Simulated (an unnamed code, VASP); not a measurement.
# Two plane-wave programs on Mg2Ga2O3

```
Mg Ga O
1.0
     2.95094   -0.02946    0.02967
    -1.43627    5.22700   -0.00773
    -0.11232   -2.66906    6.96463
Mg Ga O
2 2 3
Direct
  0.61633 0.23276 0.45523
  0.38367 0.76724 0.54477
  0.84076 0.67848 0.93198
  0.15924 0.32152 0.06802
  0.80494 0.60836 0.67597
  0.00000 0.00000 0.50000
  0.19506 0.39164 0.32403
```

Change from the starting cell: elements ordered on the sites of the AgO type, Mg/Ga on Ag and O/vacancy on O (P1, No. 1).

Alike in both runs: functional PBE; k mesh 12 × 6 × 6; occupations gaussian, width 0.1 eV; no spin polarisation.

The unnamed code relaxed the structure, and its values are those at the end. VASP's run is a single point on that final structure, the one shown.

|  | VASP | unnamed code |
| --- | --- | --- |
| version | VASP 6.6.1 | unnamed code |
| potentials or method | VASP PAW PBE potentials, release 64 (Mg, Ga_d, O) | scalar-relativistic, plane waves, PAW |
| plane-wave cutoff (eV) | 520 | 420 |
| valence electrons in the cell | 48 | 64 |

```csv
,VASP,unnamed code,unnamed code less VASP
gap on the k mesh at the Fermi level (eV),none,none,-
pressure (GPa),-0.2,0.0,+0.18
rms of the force components (eV/Å),0.025,0.001,-0.0238
```

A gap of «none» marks a metal or a gap that the smearing closes. VASP's potentials hold 48 valence electrons a cell and the unnamed code's 64, so a difference there can come from the potentials and not from the codes.

Time and hardware:

- unnamed code: 221 s of wall time on 1 thread of an Intel Xeon 6975P-C (Granite Rapids), started by `dft run input.yaml --threads 1 --pin off --max-ram 2560MiB --backend cpu --events-out ev --progress --plain --runs-dir out`.

Each time is that of a single run on a shared host, so it is rough. The unnamed code's time covers its whole relaxation, of 10 steps. The unnamed code was a development build. These times show the scale of the cost.
